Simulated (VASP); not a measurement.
# Li27OF26 (a cell with a defect) in VASP: electric field gradients with PBE

Aim: the electric field gradients of Li27OF26 (a cell with a defect) with PBE.

Everything below comes from runs of VASP 6.6.1. Logs are shortened: lines on timing, memory, paths and dates and some standing lists are left out, and cuts for length are marked.

## (1) The cell of the first run

The cell holds a defect, 54 atoms: a = 8.545 Å, b = 8.545 Å, c = 8.545 Å, α = 60.00°, β = 60.00°, γ = 60.00°.

## (2) Electric field gradients, PBE

INCAR

```
SYSTEM = Li27OF26
ALGO = Normal
EDIFF = 1E-8
ENCUT = 520
GGA = PE
ISIF = 2
ISMEAR = -1
LASPH = .True.
LCHARG = .False.
LEFG = .True.
LREAL = Auto
LWAVE = .False.
NBANDS = 168
NELECT = 270.0
NELM = 100
PREC = Accurate
SIGMA = 0.01
```

KPOINTS

```
k-points
0
Gamma
  3 3 3
  0 0 0
```

POSCAR

```
Li27OF26
1.0
    0.0000000000      6.0420000000      6.0420000000
    6.0420000000      0.0000000000      6.0420000000
    6.0420000000      6.0420000000      0.0000000000
Li O F
27 1 26
Direct
    0.0000000000      0.0000000000      0.0000000000
    0.0000000000      0.0000000000      0.3333333333
    0.0000000000      0.0000000000      0.6666666667
    0.0000000000      0.3333333333      0.0000000000
    0.0000000000      0.3333333333      0.3333333333
    0.0000000000      0.3333333333      0.6666666667
    0.0000000000      0.6666666667      0.0000000000
    0.0000000000      0.6666666667      0.3333333333
    0.0000000000      0.6666666667      0.6666666667
    0.3333333333      0.0000000000      0.0000000000
    0.3333333333      0.0000000000      0.3333333333
    0.3333333333      0.0000000000      0.6666666667
    0.3333333333      0.3333333333      0.0000000000
    0.3333333333      0.3333333333      0.3333333333
    0.3333333333      0.3333333333      0.6666666667
    0.3333333333      0.6666666667      0.0000000000
    0.3333333333      0.6666666667      0.3333333333
    0.3333333333      0.6666666667      0.6666666667
    0.6666666667      0.0000000000      0.0000000000
    0.6666666667      0.0000000000      0.3333333333
    0.6666666667      0.0000000000      0.6666666667
    0.6666666667      0.3333333333      0.0000000000
    0.6666666667      0.3333333333      0.3333333333
    0.6666666667      0.3333333333      0.6666666667
    0.6666666667      0.6666666667      0.0000000000
    0.6666666667      0.6666666667      0.3333333333
    0.6666666667      0.6666666667      0.6666666667
    0.1666666667      0.1666666667      0.1666666667
    0.1666666667      0.1666666667      0.5000000000
    0.1666666667      0.1666666667      0.8333333333
    0.1666666667      0.5000000000      0.1666666667
    0.1666666667      0.5000000000      0.5000000000
    0.1666666667      0.5000000000      0.8333333333
    0.1666666667      0.8333333333      0.1666666667
    0.1666666667      0.8333333333      0.5000000000
    0.1666666667      0.8333333333      0.8333333333
    0.5000000000      0.1666666667      0.1666666667
    0.5000000000      0.1666666667      0.5000000000
    0.5000000000      0.1666666667      0.8333333333
    0.5000000000      0.5000000000      0.1666666667
    0.5000000000      0.5000000000      0.5000000000
    0.5000000000      0.5000000000      0.8333333333
    0.5000000000      0.8333333333      0.1666666667
    0.5000000000      0.8333333333      0.5000000000
    0.5000000000      0.8333333333      0.8333333333
    0.8333333333      0.1666666667      0.1666666667
    0.8333333333      0.1666666667      0.5000000000
    0.8333333333      0.1666666667      0.8333333333
    0.8333333333      0.5000000000      0.1666666667
    0.8333333333      0.5000000000      0.5000000000
    0.8333333333      0.5000000000      0.8333333333
    0.8333333333      0.8333333333      0.1666666667
    0.8333333333      0.8333333333      0.5000000000
    0.8333333333      0.8333333333      0.8333333333
```

Potentials or basis: VASP PAW PBE potentials, release 64 (Li_sv, O, F).

The run is started by

```sh
$ cat potpaw_PBE.64/Li_sv/POTCAR potpaw_PBE.64/O/POTCAR potpaw_PBE.64/F/POTCAR > POTCAR
$ mpirun -np 1 vasp_std > vasp.out
```

OUTCAR:

```text
SYSTEM = Li27OF26
   EDIFF = 1E-8
   ENCUT = 520
   GGA = PE
   ISIF = 2
   ISMEAR = -1
   LASPH = .True.
   LREAL = Auto
   NELECT = 270.0
   NELM = 100
   PREC = Accurate

 ion  position               nearest neighbor table
   1  0.000  0.000  0.000-  30 2.01  34 2.01  36 2.01  46 2.01  48 2.01  52 2.01
   2  0.000  0.000  0.333-  34 2.01  46 2.01  35 2.01  28 2.01  47 2.01  53 2.01
   3  0.000  0.000  0.667-  36 2.01  48 2.01  29 2.01  47 2.01  35 2.01  54 2.01
   4  0.000  0.333  0.000-  30 2.01  46 2.01  33 2.01  28 2.01  49 2.01  51 2.01
   5  0.000  0.333  0.333-  28 2.01  47 2.01  49 2.01  29 2.01  31 2.01  50 2.01
   6  0.000  0.333  0.667-  29 2.01  30 2.01  48 2.01  51 2.01  50 2.01  32 2.01
[... 46 lines left out ...]
  53  0.833  0.833  0.500-  27 2.01  20 2.01   8 2.01   2 2.01  21 2.01   9 2.01
  54  0.833  0.833  0.833-   9 2.01  21 2.01  25 2.01  19 2.01   7 2.01   3 2.01

  LATTYP: Found a face centered cubic cell.
 ALAT       =    12.0840000000

  Lattice vectors:

 A1 = (   0.0000000000,   6.0420000000,   6.0420000000)
 A2 = (   6.0420000000,   0.0000000000,   6.0420000000)
 A3 = (   6.0420000000,   6.0420000000,   0.0000000000)

Analysis of symmetry for initial positions (statically):
=====================================================================
 Subroutine PRICEL returns:
 Original cell was already a primitive cell.

 Routine SETGRP: Setting up the symmetry group for a
 face centered cubic supercell.

 Subroutine GETGRP returns: Found 48 space group operations
 (whereof  6 operations were pure point group operations)
 out of a pool of 48 trial point group operations.

The static configuration has the point symmetry C_3v.
 The point group associated with its full space group is O_h .

Analysis of symmetry for dynamics (positions and initial velocities):
=====================================================================
 Subroutine PRICEL returns:
 Original cell was already a primitive cell.

 Routine SETGRP: Setting up the symmetry group for a
 face centered cubic supercell.

 Subroutine GETGRP returns: Found 48 space group operations
 (whereof  6 operations were pure point group operations)
[... 840 lines left out ...]

------------------------ aborting loop because EDIFF is reached ----------------------------------------

  FORCE on cell =-STRESS in cart. coord.  units (eV):
  Direction    XX          YY          ZZ          XY          YZ          ZX
  --------------------------------------------------------------------------------------
  -------------------------------------------------------------------------------------
  Total       11.8119797     11.8119797     11.8119797      0.0000000     -0.0000000      0.0000000
  in kB       42.9003778     42.9003778     42.9003778      0.0000000     -0.0000000      0.0000000
  external PRESSURE =      42.9003778 kB  Pullay stress =       0.0000000 kB

 VOLUME and BASIS-vectors are now :
 -----------------------------------------------------------------------------
  energy-cutoff  :      520.00
  volume of cell :      441.14
      direct lattice vectors                 reciprocal lattice vectors
     0.000000000  6.042000000  6.042000000    -0.082754055  0.082754055  0.082754055
     6.042000000  0.000000000  6.042000000     0.082754055 -0.082754055  0.082754055
     6.042000000  6.042000000  0.000000000     0.082754055  0.082754055 -0.082754055

 POSITION                                       TOTAL-FORCE (eV/Angst)
 -----------------------------------------------------------------------------------
      0.00000      0.00000      0.00000         0.197327      0.197327      0.197327
      2.01400      2.01400      0.00000         0.000000     -0.000000      1.324230
      4.02800      4.02800      0.00000        -0.197327     -0.197327      0.197327
      2.01400      0.00000      2.01400         0.000000      1.324230     -0.000000
      4.02800      2.01400      2.01400        -1.324230     -0.000000     -0.000000
      6.04200      4.02800      2.01400        -0.129214      0.129214     -0.000000
[... 46 lines left out ...]
      8.05600      8.05600     10.07000         0.000000     -0.000000     -0.215022
     10.07000     10.07000     10.07000        -0.010907     -0.010907     -0.010907
 -----------------------------------------------------------------------------------
    total drift:                                0.000023      0.000023      0.000023

  FREE ENERGIE OF THE ION-ELECTRON SYSTEM (eV)
  ---------------------------------------------------
  free  energy   TOTEN  =      -256.6002358532 eV

  energy  without entropy=     -256.6002358532  energy(sigma->0) =     -256.60023585

 Electric field gradients (V/A^2)
---------------------------------------------------------------------
 ion       V_xx      V_yy      V_zz      V_xy      V_xz      V_yz
---------------------------------------------------------------------
   1      -0.000    -0.000    -0.000    -0.078    -0.078    -0.078
   2       1.014     1.014    -2.027     0.007     0.003     0.003
   3      -0.001    -0.001     0.002    -0.078     0.088     0.088
   4       1.014    -2.027     1.014     0.003     0.007     0.003
   5      -2.031     1.016     1.016     0.004     0.004    -0.000
   6      -0.103    -0.098     0.201    -0.014     0.005    -0.000
[... 46 lines left out ...]
  53       1.396     1.396    -2.793    -0.000     0.004     0.004
  54       0.000    -0.000     0.000     1.661     1.661     1.661
---------------------------------------------------------------------

 Electric field gradients after diagonalization (V/A^2)
 (convention: |V_zz| > |V_xx| > |V_yy|)
----------------------------------------------------------------------
 ion       V_xx      V_yy      V_zz     asymmetry (V_yy - V_xx)/ V_zz
----------------------------------------------------------------------
   1       0.078     0.078    -0.157       0.000
   2       1.021     1.006    -2.027       0.007
   3       0.093     0.077    -0.170       0.092
   4       1.021     1.006    -2.027       0.007
   5       1.016     1.015    -2.031       0.000
   6      -0.114    -0.086     0.201       0.141
[... 46 lines left out ...]
  53       1.397     1.396    -2.793       0.000
  54      -1.661    -1.661     3.322       0.000
----------------------------------------------------------------------

           NMR quadrupolar parameters

 Cq : quadrupolar parameter    Cq=e*Q*V_zz/h
 eta: asymmetry parameters     (V_yy - V_xx)/ V_zz
 Q  : nuclear electric quadrupole moment in mb (millibarn)
----------------------------------------------------------------------
 ion       Cq(MHz)       eta       Q (mb)
----------------------------------------------------------------------
   1      -0.000       0.000       1.000
   2      -0.005       0.007       1.000
   3      -0.000       0.092       1.000
   4      -0.005       0.007       1.000
   5      -0.005       0.000       1.000
   6       0.000       0.141       1.000
[... 46 lines left out ...]
  53      -0.007       0.000       1.000
  54       0.008       0.000       1.000
----------------------------------------------------------------------
```

Run time: 31 min. Hardware: 1 thread of Intel Xeon 8259CL, shared host; peak memory 0.65 GiB.

Results:

```yaml
Free_energy: -256.6002 eV
Largest_force: 1.324 eV/Å
Largest_electric_field_gradient_by_atom: Li -0.2, -2.0, +0.2, +0.0 (each value once); O -0.0; F -14.2, +3.3, -2.8 (each value once) V/Å²
```

Forces on the atoms (eV/Å):
```
Li   0.197  0.197  0.197
Li   0.000  0.000  1.324
Li  -0.197 -0.197  0.197
Li   0.000  1.324  0.000
Li  -1.324  0.000  0.000
Li  -0.129  0.129  0.000
Li  -0.197  0.197 -0.197
Li  -0.129  0.000  0.129
Li   0.000  0.129  0.129
Li   1.324  0.000  0.000
Li   0.000 -1.324  0.000
Li   0.129 -0.129  0.000
Li   0.000  0.000 -1.324
Li  -0.197 -0.197 -0.197
Li   0.197  0.197 -0.197
Li   0.129  0.000 -0.129
Li   0.197 -0.197  0.197
Li   0.000 -0.129 -0.129
Li   0.197 -0.197 -0.197
Li   0.000 -0.129  0.129
Li   0.129  0.000  0.129
Li   0.000  0.129 -0.129
Li  -0.197  0.197  0.197
Li  -0.129  0.000 -0.129
Li   0.129  0.129  0.000
Li  -0.129 -0.129  0.000
Li   0.000  0.000  0.000
O    0.000  0.000  0.000
F    0.546  0.546  0.000
F   -0.546 -0.546  0.000
F    0.546  0.000  0.546
F    0.011 -0.011 -0.011
F    0.000 -0.546  0.546
F   -0.546  0.000 -0.546
F    0.000  0.546 -0.546
F   -0.011  0.011  0.011
F    0.000  0.546  0.546
F   -0.011  0.011 -0.011
F   -0.546  0.000  0.546
F   -0.011 -0.011  0.011
F    0.011  0.011  0.011
F    0.000  0.000  0.215
F   -0.546  0.546  0.000
F    0.000  0.215  0.000
F   -0.215  0.000  0.000
F    0.000 -0.546 -0.546
F    0.546  0.000 -0.546
F    0.011 -0.011  0.011
F    0.546 -0.546  0.000
F    0.215  0.000  0.000
F    0.000 -0.215  0.000
F    0.011  0.011 -0.011
F    0.000  0.000 -0.215
F   -0.011 -0.011 -0.011
```

Levels at points of the mesh, in eV from the Fermi level:
```tsv
k point	band 132	band 133	band 134	band 135	band 136	band 137	band 138	band 139
(0.00, 0.00, 0.00)	-5.20	-0.30	-0.30	-0.30	3.82	5.20	5.39	5.39
```

Electric field gradients, principal values (V/Å²):
| atom | least | middle | greatest (by size) |
| --- | --- | --- | --- |
| 1 Li | 0.078 | 0.078 | -0.157 |
| 2 Li | 1.006 | 1.021 | -2.027 |
| 3 Li | 0.077 | 0.093 | -0.170 |
| 4 Li | 1.006 | 1.021 | -2.027 |
| 5 Li | 1.015 | 1.016 | -2.031 |
| 6 Li | -0.086 | -0.114 | 0.201 |
| 7 Li | 0.077 | 0.093 | -0.170 |
| 8 Li | -0.086 | -0.114 | 0.201 |
| 9 Li | -0.080 | -0.117 | 0.196 |
| 10 Li | 1.006 | 1.021 | -2.027 |
| 11 Li | 1.015 | 1.016 | -2.031 |
| 12 Li | -0.086 | -0.114 | 0.201 |
| 13 Li | 1.015 | 1.016 | -2.031 |
| 14 Li | 0.084 | 0.084 | -0.167 |
| 15 Li | 0.082 | 0.089 | -0.171 |
| 16 Li | -0.086 | -0.114 | 0.201 |
| 17 Li | 0.082 | 0.089 | -0.171 |
| 18 Li | -0.079 | -0.121 | 0.200 |
| 19 Li | 0.077 | 0.093 | -0.170 |
| 20 Li | -0.086 | -0.114 | 0.201 |
| 21 Li | -0.080 | -0.117 | 0.196 |
| 22 Li | -0.086 | -0.114 | 0.201 |
| 23 Li | 0.082 | 0.089 | -0.171 |
| 24 Li | -0.079 | -0.121 | 0.200 |
| 25 Li | -0.080 | -0.117 | 0.196 |
| 26 Li | -0.079 | -0.121 | 0.200 |
| 27 Li | -0.002 | -0.002 | 0.003 |
| 28 O | 0.000 | 0.000 | 0.000 |
| 29 F | 6.575 | 7.582 | -14.157 |
| 30 F | 6.578 | 7.578 | -14.157 |
| 31 F | 6.575 | 7.582 | -14.157 |
| 32 F | -1.653 | -1.666 | 3.319 |
| 33 F | 6.579 | 7.585 | -14.164 |
| 34 F | 6.578 | 7.578 | -14.157 |
| 35 F | 6.579 | 7.585 | -14.164 |
| 36 F | -1.656 | -1.662 | 3.318 |
| 37 F | 6.575 | 7.582 | -14.157 |
| 38 F | -1.653 | -1.666 | 3.319 |
| 39 F | 6.579 | 7.585 | -14.164 |
| 40 F | -1.653 | -1.666 | 3.319 |
| 41 F | -1.665 | -1.665 | 3.331 |
| 42 F | 1.388 | 1.401 | -2.790 |
| 43 F | 6.579 | 7.585 | -14.164 |
| 44 F | 1.388 | 1.401 | -2.790 |
| 45 F | 1.396 | 1.397 | -2.793 |
| 46 F | 6.578 | 7.578 | -14.157 |
| 47 F | 6.579 | 7.585 | -14.164 |
| 48 F | -1.656 | -1.662 | 3.318 |
| 49 F | 6.579 | 7.585 | -14.164 |
| 50 F | 1.388 | 1.401 | -2.790 |
| 51 F | 1.396 | 1.397 | -2.793 |
| 52 F | -1.656 | -1.662 | 3.318 |
| 53 F | 1.396 | 1.397 | -2.793 |
| 54 F | -1.661 | -1.661 | 3.322 |

Caveat: the cell carries a net charge on a neutralising background, which shifts energy and pressure; the cell is charged against a uniform background, so pressure and absolute levels hang on convention; the cutoff is under 1.25 times the usual one of these potentials, so pressure, stress and relaxed cells hold a basis-set (Pulay) error; without QUAD_EFG the Cq values of the log hold for a quadrupole moment of 1 mb, not for the nuclei.
